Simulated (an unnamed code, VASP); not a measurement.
## Two plane-wave programs on MgW

```
Mg W
1.0
     1.42693    0.82384    4.91851
    -1.42693    0.82384    4.91851
     0.00000   -1.64768    4.91851
Mg W
1 1
Direct
  0.87907 0.87907 0.87907
  0.37907 0.37907 0.37907
```

Alike in both runs: functional PBE; k mesh 7 × 7 × 7; occupations gaussian, width 0.2 eV; no spin polarisation.

The unnamed code relaxed the structure, and its values are those at the end. VASP's run is a single point on that final structure, the one shown.

|  | VASP | unnamed code |
| --- | --- | --- |
| version | VASP 6.6.1 | unnamed code |
| potentials or method | VASP PAW PBE potentials, release 64 (Mg, W_sv) | scalar-relativistic, plane waves, PAW |
| plane-wave cutoff (eV) | 520 | 420 |
| valence electrons in the cell | 16 | 24 |

|  | VASP | unnamed code | unnamed code less VASP |
| --- | --- | --- | --- |
| gap on the k mesh at the Fermi level (eV) | none | none | - |
| pressure (GPa) | -0.2 | -0.2 | -0.02 |

A gap of «none» marks a metal or a gap that the smearing closes. VASP's potentials hold 16 valence electrons a cell and the unnamed code's 24, so a difference there can come from the potentials and not from the codes.

The k mesh is coarse, so the values compare programs but aren't converged. Spin-orbit coupling is off throughout.

How long it took:

|  | unnamed code | VASP |
| --- | --- | --- |
| wall time | 31 s | not given |
| run on | 1 thread | 1 core |
| processor | Intel Xeon Platinum 8488C (Sapphire Rapids) | Intel Xeon 8259CL |
| launch command | `dft run input.yaml --threads 1 --pin off --max-ram 2560MiB --backend cpu --events-out ev --progress --plain --runs-dir out` | `mpirun -np 1 vasp_std > vasp.out` |

Each time is that of a single run on a host shared with other jobs, which can slow it. The unnamed code's time covers its whole relaxation, of 16 steps. The unnamed code was a development build. These times show the scale of the cost.
